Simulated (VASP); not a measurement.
# Y3NbN4 (P6mm) in VASP: a series of runs

The runs below take Y3NbN4 through single point, relaxation of cell and atoms, with PBE.

All numbers are computed with VASP 6.6.1; they aren't measurements. Logs are shortened: lines on timing, memory, paths and dates and some standing lists are left out, and cuts for length are marked.

## Step 1: The cell of the first run

The structure is hexagonal, space group P6mm (No. 183). The conventional cell has a = 5.419 Å, b = 5.419 Å, c = 5.619 Å, α = 90.00°, β = 90.00°, γ = 120.00°. Within 2.8 Å of Y (site symmetry 2mm) lie 4 N at 2.04 to 2.72 Å and 4 Y at 2.71 Å. Within 2.0 Å of Nb (site symmetry 6mm) lie 1 N at 1.49 Å. Within 2.7 Å of N (site symmetry 3m) lie 3 Y at 2.04 Å. Within 1.6 Å of N (site symmetry 6mm) lie 1 N at 1.16 Å and 1 Nb at 1.49 Å. Within 1.6 Å of N (site symmetry 6mm) lie 1 N at 1.16 Å.

The cell was generated, and may not be a known phase.

## Step 2: Single point, PBE, collinear spin

File INCAR:

```
PREC = Accurate
ENCUT = 520
EDIFF = 1E-7
ISMEAR = 0
SIGMA = 0.1
LREAL = F
LASPH = T
NELM = 150
ALGO = Normal
ISIF = 2
LWAVE = F
LCHARG = F
ISPIN = 2
MAGMOM = -0.01 -0.01 -0.01 0.24 0 0 -0.02 0
LORBIT = 11
LMAXMIX = 4
GGA = PE
NBANDS = 47
```

File KPOINTS:

```
regular mesh
0
Gamma
  6 6 4
```

File POSCAR:

```
Y3NbN4
1.0
    5.4190108500      0.0000000000      0.0000000000
   -2.7095054200      4.6930010600      0.0000000000
    0.0000000000      0.0000000000      5.6191650900
Y Nb N
3 1 4
Direct
    0.5000000000      0.0000000000      0.7528206000
    0.0000000000      0.5000000000      0.7528206000
    0.5000000000      0.5000000000      0.7528206000
    0.0000000000      0.0000000000      0.2553933200
    0.3333333300      0.6666666700      0.9870639200
    0.6666666700      0.3333333300      0.9870639200
    0.0000000000      0.0000000000      0.9905466800
    0.0000000000      0.0000000000      0.7848988700
```

Potentials or basis: VASP PAW PBE potentials, release 64 (Y_sv, Nb_sv, N).

Run with:

```bash
$ cat potpaw_PBE.64/Y_sv/POTCAR potpaw_PBE.64/Nb_sv/POTCAR potpaw_PBE.64/N/POTCAR > POTCAR
$ mpirun -np 1 vasp_std > vasp.out
```

OUTCAR:

```text
PREC = Accurate
   ENCUT = 520
   EDIFF = 1E-7
   ISMEAR = 0
   LREAL = F
   LASPH = T
   NELM = 150
   ISIF = 2
   ISPIN = 2
   LORBIT = 11
   GGA = PE

 ion  position               nearest neighbor table
   1  0.500  0.000  0.753-   5 2.04   6 2.04   3 2.71   3 2.71   2 2.71   2 2.71   8 2.72   8 2.72
                             7 3.02   7 3.02
   2  0.000  0.500  0.753-   5 2.04   6 2.04   3 2.71   3 2.71   1 2.71   1 2.71   8 2.72   8 2.72
                             7 3.02   7 3.02
   3  0.500  0.500  0.753-   5 2.04   6 2.04   1 2.71   1 2.71   2 2.71   2 2.71   8 2.72   8 2.72
                             7 3.02   7 3.02
   4  0.000  0.000  0.255-   7 1.49
   5  0.333  0.667  0.987-   1 2.04   2 2.04   3 2.04
   6  0.667  0.333  0.987-   1 2.04   2 2.04   3 2.04
   7  0.000  0.000  0.991-   8 1.16   4 1.49   2 3.02   2 3.02   1 3.02   1 3.02   3 3.02   3 3.02

   8  0.000  0.000  0.785-   7 1.16   2 2.72   2 2.72   1 2.72   1 2.72   3 2.72   3 2.72

  LATTYP: Found a hexagonal cell.
 ALAT       =     5.4190108500
 C/A-ratio  =     1.0369355673

  Lattice vectors:

 A1 = (   5.4190108500,   0.0000000000,   0.0000000000)
 A2 = (  -2.7095054200,   4.6930010600,   0.0000000000)
 A3 = (   0.0000000000,   0.0000000000,   5.6191650900)

Analysis of symmetry for initial positions (statically):
=====================================================================
 Subroutine PRICEL returns:
 Original cell was already a primitive cell.

 Routine SETGRP: Setting up the symmetry group for a
 hexagonal supercell.

 Subroutine GETGRP returns: Found 12 space group operations
 (whereof 12 operations were pure point group operations)
 out of a pool of 24 trial point group operations.

The static configuration has the point symmetry C_6v.

Analysis of symmetry for dynamics (positions and initial velocities):
=====================================================================
 Subroutine PRICEL returns:
 Original cell was already a primitive cell.

 Routine SETGRP: Setting up the symmetry group for a
 hexagonal supercell.

 Subroutine GETGRP returns: Found 12 space group operations
 (whereof 12 operations were pure point group operations)
 out of a pool of 24 trial point group operations.

The dynamic configuration has the point symmetry C_6v.

Analysis of structural, dynamic, and magnetic symmetry:
=====================================================================
 Subroutine PRICEL returns:
 Original cell was already a primitive cell.

 Routine SETGRP: Setting up the symmetry group for a
 hexagonal supercell.

 Subroutine GETGRP returns: Found 12 space group operations
 (whereof 12 operations were pure point group operations)
 out of a pool of 24 trial point group operations.

The overall configuration has the point symmetry C_6v.

 Subroutine INISYM returns: Found 12 space group operations
 (whereof 12 operations are pure point group operations),
 and found     1 'primitive' translations

----------------------------------------------------------------------------------------

                                     Primitive cell

  volume of cell :     142.9034

  direct lattice vectors                    reciprocal lattice vectors
     5.419010850  0.000000000  0.000000000     0.184535523  0.106541634  0.000000000
    -2.709505420  4.693001060  0.000000000     0.000000000  0.213083267  0.000000000
     0.000000000  0.000000000  5.619165090     0.000000000  0.000000000  0.177962381

  length of vectors
     5.419010850  5.419010848  5.619165090     0.213083267  0.213083267  0.177962381

  position of ions in fractional coordinates (direct lattice)
     0.500000000  0.000000000  0.752820600
     0.000000000  0.500000000  0.752820600
     0.500000000  0.500000000  0.752820600
     0.000000000  0.000000000  0.255393320
     0.333333330  0.666666670  0.987063920
     0.666666670  0.333333330  0.987063920
     0.000000000  0.000000000  0.990546680
     0.000000000  0.000000000  0.784898870

  ion indices of the primitive-cell ions
   primitive index   ion index
                 1           1
                 2           2
                 3           3
                 4           4
                 5           5
                 6           6
                 7           7
                 8           8

----------------------------------------------------------------------------------------

 KPOINTS: regular mesh

Automatic generation of k-mesh.
 Grid dimensions read from file:
 generate k-points for:    6    6    4

 Generating k-lattice:

  Cartesian coordinates                     Fractional coordinates (reciprocal lattice)
     0.030755920  0.017756939  0.000000000     0.166666667  0.000000000  0.000000000
     0.000000000  0.035513878  0.000000000     0.000000000  0.166666667  0.000000000
     0.000000000  0.000000000  0.044490595     0.000000000  0.000000000  0.250000000

  Length of vectors
     0.035513878  0.035513878  0.044490595

  Shift w.r.t. Gamma in fractional coordinates (k-lattice)
     0.000000000  0.000000000  0.000000000

 Subroutine IBZKPT returns following result:
 ===========================================

 Found     21 irreducible k-points:

 Following reciprocal coordinates:
            Coordinates               Weight
  0.000000  0.000000  0.000000      1.000000
  0.166667  0.000000  0.000000      6.000000
  0.333333  0.000000  0.000000      6.000000
  0.500000 -0.000000  0.000000      3.000000
  0.166667  0.166667  0.000000      6.000000
  0.333333  0.166667  0.000000     12.000000
[... 13 lines left out ...]
  0.333333  0.166667  0.500000     12.000000
  0.333333  0.333333  0.500000      2.000000
   k-points           NKPTS =     21   k-points in BZ     NKDIM =     21   number of bands    NBANDS=     47
   number of dos      NEDOS =    301   number of ions     NIONS =      8
   total plane-waves  NPLWV =  67200
   dimension x,y,z NGX =    40 NGY =   40 NGZ =   42
   dimension x,y,z NGXF=    80 NGYF=   80 NGZF=   84
   ions per type =               3   1   4
   NGX,Y,Z   is equivalent  to a cutoff of  12.27, 12.27, 12.43 a.u.
   NGXF,Y,Z  is equivalent  to a cutoff of  24.54, 24.54, 24.85 a.u.
 SYSTEM =  unknown system
   PREC   = accura    normal or accurate (medium, high low for compatibility)
   ISTART =      0    job   : 0-new  1-cont  2-samecut
[... 6 lines left out ...]
   NELM   =    150;   NELMIN=  2; NELMDL= -5     # of ELM steps
   EDIFF  = 0.1E-06   stopping-criterion for ELM
   LREAL  =      F    real-space projection
   EDIFFG = 0.1E-05   stopping-criterion for IOM
   NSW    =      0    number of steps for IOM
   IBRION =     -1    ionic relax: 0-MD 1-quasi-New 2-CG
   NFREE  =      0    steps in history (QN), initial steepest desc. (CG)
   ISIF   =      2    stress and relaxation
   ISYM   =      2    0-nonsym 1-usesym 2-fastsym
   POTIM  = 0.5000    time-step for ionic-motion
   TEBEG  =    0.0;   TEEND  =   0.0 temperature during run
   PSTRESS=    0.0 pullay stress
   NELECT =      66.0000    total number of electrons
   NUPDOWN=      -1.0000    fix difference up-down
   EMIN   =  10.00;   EMAX   =-10.00  energy-range for DOS
   EFERMI =   0.00;   METHOD = LEGACY
   ISMEAR =     0;   SIGMA  =   0.10  broadening in eV -4-tet -1-fermi 0-gaus
   EFERMI_NEDOS =   21; number of points for ismear=-14 and -15
   IALGO  =     38    algorithm
   IMIX   =      4    mixing-type and parameters
     AMIX     =   0.40;   BMIX     =  1.00
     AMIX_MAG =   1.60;   BMIX_MAG =  1.00
  volume/ion in A,a.u.               =      17.86       120.54
  Fermi-wavevector in a.u.,A,eV,Ry     =   1.265441  2.391337 21.787575  1.601342
  Thomas-Fermi vector in A             =   2.398694
   LORBIT       =     11    0 simple, 1 ext, 2 COOP (PROOUT), +10 PAW based schemes
   GGA     = PE    functional components
   LHFCALC =     F    Hartree Fock is set to
   AEXX    =    0.0000 exact exchange contribution
   IVDW    =     0    specifies the selected vdW correction
   LEPSILON=     F    determine dielectric tensor
   LRPA    =     F    only Hartree local field effects (RPA)
 spin polarized calculation
 Gauss-broadening in eV      SIGMA  =   0.10
  energy-cutoff  :      520.00
  volume of cell :      142.90
 maximum number of plane-waves:      3867
   NGX = 21   NGY = 21   NGZ = 21

 number of electron      65.9999997 magnetization       0.2020360

 number of electron      65.9999997 magnetization      -0.0003738

 Free energy of the ion-electron system (eV)
  ---------------------------------------------------
  ext. energy  EPLUGINS =         0.00000000
  ---------------------------------------------------
  free energy    TOTEN  =       -52.00560456 eV

  energy without entropy =      -51.96035969  energy(sigma->0) =      -51.98298212

 E-fermi :   4.6464     XC(G=0):  -9.9532

 val. band max:        4.6230847302   @ k =   0.3333   0.3333   0.0000
 cond. band min:       4.6473652938   @ k =   0.3333   0.1667   0.2500
 fundamental gap:      0.0242805636
 Fermi energy:         4.6463981638

 spin component 1

 k-point     1 :       0.0000    0.0000    0.0000
  band No.  band energies     occupation
      1     -51.2404      1.00000
      2     -38.3754      1.00000
      3     -37.6098      1.00000
      4     -37.6098      1.00000
      5     -29.0014      1.00000
      6     -27.0894      1.00000
[... 37 lines left out ...]
     44       8.7053      0.00000
     45       9.2721      0.00000
[... 918 lines left out ...]
      4     -37.6140      1.00000
      5     -29.0037      1.00000
      6     -27.0896      1.00000
[... 37 lines left out ...]
     44       8.5226      0.00000
     45       8.5226      0.00000
 Fermi energy:         4.6463981638

 spin component 2

 k-point     1 :       0.0000    0.0000    0.0000
  band No.  band energies     occupation
      1     -51.2404      1.00000
      2     -38.3754      1.00000
      3     -37.6098      1.00000
      4     -37.6098      1.00000
      5     -29.0013      1.00000
      6     -27.0894      1.00000
[... 37 lines left out ...]
     44       8.7053      0.00000
     45       9.2720      0.00000
[... 918 lines left out ...]
      4     -37.6140      1.00000
      5     -29.0037      1.00000
      6     -27.0897      1.00000
[... 37 lines left out ...]
     44       8.5226      0.00000
     45       8.5226      0.00000
 [bands above 45 left out]

------------------------ aborting loop because EDIFF is reached ----------------------------------------

  FORCE on cell =-STRESS in cart. coord.  units (eV):
  Direction    XX          YY          ZZ          XY          YZ          ZX
  --------------------------------------------------------------------------------------
  -------------------------------------------------------------------------------------
  Total       23.3579759     23.3579759     54.2351619      0.0000000      0.0000000     -0.0000000
  in kB      261.8805982    261.8805983    608.0636731      0.0000003      0.0000000     -0.0000000
  external PRESSURE =     377.2749565 kB  Pullay stress =       0.0000000 kB

 VOLUME and BASIS-vectors are now :
 -----------------------------------------------------------------------------
  energy-cutoff  :      520.00
  volume of cell :      142.90
      direct lattice vectors                 reciprocal lattice vectors
     5.419010850  0.000000000  0.000000000     0.184535523  0.106541634  0.000000000
    -2.709505420  4.693001060  0.000000000     0.000000000  0.213083267  0.000000000
     0.000000000  0.000000000  5.619165090     0.000000000  0.000000000  0.177962381

 POSITION                                       TOTAL-FORCE (eV/Angst)
 -----------------------------------------------------------------------------------
      2.70951      0.00000      4.23022         0.000000      0.000000     -1.693518
     -1.35475      2.34650      4.23022         0.000000      0.000000     -1.693518
      1.35475      2.34650      4.23022         0.000000      0.000000     -1.693518
      0.00000      0.00000      1.43510         0.000000      0.000000     23.697476
     -0.00000      3.12867      5.54648         0.000000      0.000000      1.827021
      2.70951      1.56433      5.54648        -0.000000     -0.000000      1.827021
      0.00000      0.00000      5.56605         0.000000      0.000000     -7.919395
      0.00000      0.00000      4.41048         0.000000      0.000000    -14.351569
 -----------------------------------------------------------------------------------
    total drift:                               -0.000000     -0.000000     -0.001709

  FREE ENERGIE OF THE ION-ELECTRON SYSTEM (eV)
  ---------------------------------------------------
  free  energy   TOTEN  =       -52.0056045565 eV

  energy  without entropy=      -51.9603596919  energy(sigma->0) =      -51.98298212

 total charge

# of ion       s       p       d       f       tot
--------------------------------------------------
    1        2.303   6.515   1.802   0.167  10.787
    2        2.303   6.515   1.802   0.167  10.787
    3        2.303   6.515   1.802   0.167  10.787
    4        2.251   6.024   3.216   0.000  11.491
    5        1.311   2.407   0.000   0.000   3.718
    6        1.311   2.407   0.000   0.000   3.718
    7        1.372   2.928   0.000   0.000   4.300
    8        1.271   2.679   0.000   0.000   3.949
--------------------------------------------------
tot         14.425  35.990   8.621   0.502  59.539

 magnetization (x)

# of ion       s       p       d       f       tot
--------------------------------------------------
    1       -0.000  -0.000  -0.000  -0.000  -0.000
    2       -0.000  -0.000  -0.000  -0.000  -0.000
    3       -0.000  -0.000  -0.000  -0.000  -0.000
    4       -0.000  -0.000  -0.000   0.000  -0.000
    5       -0.000  -0.000   0.000   0.000  -0.000
    6       -0.000  -0.000   0.000   0.000  -0.000
    7       -0.000  -0.000   0.000   0.000  -0.000
    8       -0.000  -0.000   0.000   0.000  -0.000
--------------------------------------------------
tot         -0.000  -0.000  -0.000  -0.000  -0.000
```

Run time: 5.6 min. Hardware: 1 thread of Intel Xeon 6975P-C (Granite Rapids), shared host; peak memory 0.45 GiB.

Results:

| Quantity | Value |
| --- | --- |
| Free energy | -52.0056 eV |
| Pressure | 37.7 GPa |
| Largest force | 23.697 eV/Å |
| Band gap on the k mesh | zero (filled and empty bands overlap) |
| Net moment | 0.00 μB per cell |
| Valence electrons inside the program's atomic spheres | Y 10.79; Nb 11.49; N 3.72, 4.30, 3.95 (each value once) |

Forces on the atoms (eV/Å):
```
Y     0.000   0.000  -1.694
Y     0.000   0.000  -1.694
Y     0.000   0.000  -1.694
Nb    0.000   0.000  23.697
N     0.000   0.000   1.827
N     0.000   0.000   1.827
N     0.000   0.000  -7.919
N     0.000   0.000 -14.352
```

Stress tensor (GPa, compression positive):
```
26.19  0.00  0.00
 0.00 26.19  0.00
 0.00  0.00 60.81
```

Caveat: the standard files for N, O and F lose accuracy on very short bonds; atoms lie so close that the PAW spheres overlap strongly, which falsifies energies and pressures; the stress differs along the axes, from 26 to 61 GPa; forces of over 1 eV/Å act on the atoms, so gaps and moduli don't describe the material at rest.

## Step 3: Relaxation of cell and atoms, PBE

This run uses another cell than the first one, of 26.94 Å³/atom.

File INCAR:

```
SYSTEM = Y3NbN4
PREC     = Accurate       ! precision mode
ENCUT    = 600            ! plane-wave cutoff, eV
EDIFF    = 1E-6           ! SCF threshold, eV
ISMEAR   = 0              ! smearing method
SIGMA    = 0.1            ! smearing width, eV
LREAL    = .False.        ! projectors in reciprocal space
LASPH    = .True.         ! aspherical terms in the spheres
NELM     = 80             ! most SCF steps
ALGO     = Normal         ! electronic algorithm
ISIF     = 3              ! what is computed and relaxed
LWAVE    = .False.        ! write WAVECAR
LCHARG   = .False.        ! write CHGCAR
GGA      = PE             ! functional
IBRION   = 2              ! ionic algorithm
NSW      = 100            ! ionic steps
EDIFFG   = -0.01          ! ionic threshold
```

File KPOINTS:

```
Automatic mesh
0
Gamma
  6 6 8
  0 0 0
```

File POSCAR:

```
Y3NbN4
1.0
    6.9710829171      0.0000000000      0.0000000000
   -3.4855414585      6.0371348981      0.0000000000
    0.0000000000      0.0000000000      5.1219466887
Y Nb N
3 1 4
Direct
    0.5000000000      0.0000000000      0.6525350059
    0.0000000000      0.5000000000      0.6525350059
    0.5000000000      0.5000000000      0.6525350059
    0.0000000000      0.0000000000      0.5654305696
    0.3333333333      0.6666666667      0.8052641044
    0.6666666667      0.3333333333      0.8052641044
    0.0000000000      0.0000000000      0.1829442782
    0.0000000000      0.0000000000      0.9469204357
```

Potentials or basis: VASP PAW PBE potentials, release 64 (Y_sv, Nb_sv, N).

Run with:

```bash
$ cat potpaw_PBE.64/Y_sv/POTCAR potpaw_PBE.64/Nb_sv/POTCAR potpaw_PBE.64/N/POTCAR > POTCAR
$ mpirun -np 1 vasp_std > vasp.out
```

Run time: 88 min. Hardware: 1 thread of Intel Xeon 6975P-C (Granite Rapids), shared host; peak memory 0.65 GiB.

It converged, with:

| Property | Result |
| --- | --- |
| Free energy | -63.8536 eV |
| Relaxed volume | 26.98 Å³/atom |
| Relaxed cell | a = 6.978 Å, b = 6.978 Å, c = 5.119 Å, α = 90.00°, β = 90.00°, γ = 120.00° |
| Space group after relaxing (to 0.1 Å) | P6mm (No. 183) |
| Energy gained by relaxing | 0.3 meV/atom |
| Ionic steps | 53 |
| Pressure after relaxing | 0.0 GPa |
| Largest force after relaxing | 0.006 eV/Å |
| Band gap on the k mesh | zero (bands 33 and 34 overlap by 0.72 eV) |

Forces on the atoms (eV/Å):
```
Y    0.000  0.000  0.003
Y    0.000  0.000  0.003
Y    0.000  0.000  0.003
Nb   0.000  0.000  0.000
N    0.000  0.000 -0.004
N    0.000  0.000 -0.004
N    0.000  0.000  0.006
N    0.000  0.000 -0.006
```

Step by step:
| step | energy change (eV) | largest force (eV/Å) | pressure (GPa) | volume (Å³) |
| --- | --- | --- | --- | --- |
| 1 | 0.0000 | 0.3475 | 0.10 | 215.56 |
| 3 | -0.0009 | 0.0222 | 0.00 | 215.65 |
| 5 | -0.0012 | 0.0227 | 0.04 | 215.68 |
| 7 | -0.0013 | 0.0413 | -0.02 | 216.03 |
| 9 | -0.0013 | 0.0435 | -0.05 | 216.21 |
| 11 | -0.0014 | 0.0203 | -0.04 | 216.30 |
| 13 | -0.0014 | 0.0170 | -0.02 | 216.32 |
| 15 | -0.0014 | 0.0189 | -0.03 | 216.31 |
| 17 | -0.0014 | 0.0276 | 0.00 | 216.21 |
| 19 | -0.0014 | 0.0230 | 0.02 | 216.13 |
| 21 | -0.0014 | 0.0211 | 0.02 | 216.08 |
| 23 | -0.0015 | 0.0592 | 0.00 | 215.88 |
| 25 | -0.0015 | 0.0341 | 0.00 | 215.94 |
| 27 | -0.0015 | 0.0488 | 0.00 | 215.90 |
| 29 | -0.0016 | 0.0139 | -0.01 | 215.86 |
| 31 | -0.0016 | 0.0225 | 0.00 | 215.85 |
| 33 | -0.0016 | 0.0182 | 0.01 | 215.80 |
| 35 | -0.0017 | 0.0659 | 0.07 | 215.60 |
| 37 | -0.0017 | 0.0523 | 0.06 | 215.64 |
| 39 | -0.0017 | 0.0253 | 0.07 | 215.63 |
| 41 | -0.0017 | 0.1160 | 0.11 | 215.59 |
| 43 | -0.0018 | 0.0547 | 0.09 | 215.63 |
| 45 | -0.0020 | 0.0192 | 0.00 | 215.80 |
| 47 | -0.0020 | 0.0341 | -0.03 | 215.87 |
| 49 | -0.0020 | 0.0103 | -0.03 | 215.88 |
| 51 | -0.0020 | 0.0158 | -0.03 | 215.88 |
| 53 | -0.0020 | 0.0060 | -0.02 | 215.85 |

Final structure:
```
CELL_PARAMETERS angstrom
6.97777 0.00000 0.00000
-3.48888 6.04293 0.00000
0.00000 0.00000 5.11907
ATOMIC_POSITIONS crystal
Y 0.50000 0.00000 0.65689
Y 0.00000 0.50000 0.65689
Y 0.50000 0.50000 0.65689
Nb 0.00000 0.00000 0.55854
N 0.33333 0.66667 0.80896
N 0.66667 0.33333 0.80896
N 0.00000 0.00000 0.17676
N 0.00000 0.00000 0.93953
```

Levels at points of the mesh, in eV from the Fermi level:
| k point | band 31 | band 32 | band 33 | band 34 | band 35 | band 36 |
| --- | --- | --- | --- | --- | --- | --- |
| (0.00, 0.00, 0.00) | -1.24 | -1.11 | -0.30 | -0.30 | 0.96 | 1.73 |
| (0.50, 0.00, 0.00) | -1.47 | -0.86 | -0.05 | -0.04 | 0.18 | 0.99 |
| (0.00, 0.00, 0.50) | -0.29 | -0.29 | 0.42 | 0.42 | 1.54 | 1.59 |
| (0.50, 0.00, 0.50) | -0.57 | 0.05 | 0.09 | 0.17 | 1.45 | 1.54 |

Caveat: the standard files for N, O and F lose accuracy on very short bonds.

The gap in the log of VASP goes by the Fermi energy; the results here count the filled bands.